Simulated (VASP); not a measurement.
Write the native input for VASP 6.6.1 that does the following.

| Quantity | Value |
| --- | --- |
| Task | relaxation of cell and atoms |
| Functional | PBE |
| Potentials or basis | VASP PAW PBE potentials, release 64 (Si, C) |
| Cutoff | 600 eV |
| k mesh | 4 × 4 × 4 |
| Occupations | gaussian, width 0.2 eV |
| Spin | no spin polarisation |
| Dipole correction | no |
| Further INCAR settings | ALGO = Normal; EDIFF = 1e-07; IBRION = 2; EDIFFG = -0.08; NSW = 36; ISIF = 3 |

The structure of Si4C3 lies in POSCAR:

```
Si4C3
1.0
    0.0000000000      3.6930466900      3.6930466900
    3.6930466900      0.0000000000      3.6930466900
    3.6930466900      3.6930466900      0.0000000000
Si C
4 3
Direct
    0.1341612200      0.1341612200      0.1341612200
    0.1341612200      0.1341612200      0.5975163400
    0.1341612200      0.5975163400      0.1341612200
    0.5975163400      0.1341612200      0.1341612200
    0.0000000000      0.0000000000      0.0000000000
    0.7500000000      0.7500000000      0.7500000000
    0.5000000000      0.5000000000      0.5000000000
```

The cell was generated, and may not be a known phase.

These files were run (other wordings do the same):

INCAR

```
SYSTEM = Si4C3
PREC = Accurate ; ENCUT = 600
EDIFF = 1E-7 ; ISMEAR = 0
SIGMA = 0.2 ; LREAL = .False.
LASPH = .True. ; NELM = 120
ALGO = Normal ; ISIF = 3
LWAVE = .False. ; LCHARG = .False.
GGA = PE ; IBRION = 2
NSW = 36 ; EDIFFG = -0.08
GGA_COMPAT = .False. ; NELMIN = 4
```

KPOINTS

```
regular mesh
0
Gamma
  4 4 4
  0 0 0
```

Potentials or basis: VASP PAW PBE potentials, release 64 (Si, C).

Command:

```console
$ cat potpaw_PBE.64/Si/POTCAR potpaw_PBE.64/C/POTCAR > POTCAR
$ mpirun -np 1 vasp_std > vasp.out
```

Results of the run:

```yaml
Relaxed_volume: 14.68 Å³/atom
Relaxed_cell: a = 5.258 Å, b = 5.258 Å, c = 5.258 Å, α = 60.00°, β = 60.00°, γ = 60.00°
Space_group_after_relaxing_to_0.1_Å: F-43m (No. 216)
Energy_gained_by_relaxing: 91.5 meV/atom
Ionic_steps: 4
Pressure_after_relaxing: -0.2 GPa
Band_gap_on_the_k_mesh: zero (bands 14 and 15 overlap by 1.73 eV)
```

Caveat: the k points lie up to 0.37 Å⁻¹ apart in the final cell, too coarse for converged energies and pressures of a metal.

It took 96 s on 1 thread of Intel(R) Xeon(R) Processor (Emerald Rapids) (shared host), peak memory 0.26 GiB.
